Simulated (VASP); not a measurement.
A run of VASP 6.6.1:

File INCAR:

```
ALGO = Normal ; DIPOL = 0.5 0.5 0.500
EDIFF = 1E-6 ; ENCUT = 520
GGA = PE ; IDIPOL = 3
ISIF = 2 ; ISMEAR = -1
ISPIN = 2 ; LASPH = True
LCHARG = False ; LDIPOL = True
LMAXMIX = 4 ; LORBIT = 11
LREAL = False ; LWAVE = False
MAGMOM = 2.5 2.5 2.5 2.5 2.5 ; NBANDS = 32
NELM = 150 ; PREC = Accurate
SIGMA = 0.1
```

KPOINTS

```
k-points
0
Gamma
  11 11 1
```

File POSCAR:

```
Fe
1.0
    4.0041382427      0.0000000000      0.0000000000
   -2.0020691213      3.4676854384      0.0000000000
    0.0000000000      0.0000000000     19.2694000000
Fe
5
Direct
    0.8333333333      0.1666666667      0.4197957772
    0.1666666667      0.8333333333      0.4611708608
    0.5000000000      0.5000000000      0.4999999794
    0.8333333333      0.1666666667      0.5388291600
    0.1666666667      0.8333333333      0.5802042225
```

Potentials or basis: VASP PAW PBE potentials, release 64 (Fe).

Launch:

```sh
$ cat potpaw_PBE.64/Fe/POTCAR > POTCAR
$ mpirun -np 1 vasp_std > vasp.out
```

Hardware: 1 thread of Intel(R) Xeon(R) 6975P-C (Granite Rapids), on a shared host.

Question: Estimate the wall time of this run.

Answer: Run time: 6.4 min on 1 thread of Intel(R) Xeon(R) 6975P-C (Granite Rapids) (shared host), peak memory 0.54 GiB. Counts: scf iterations 35, k points 16.
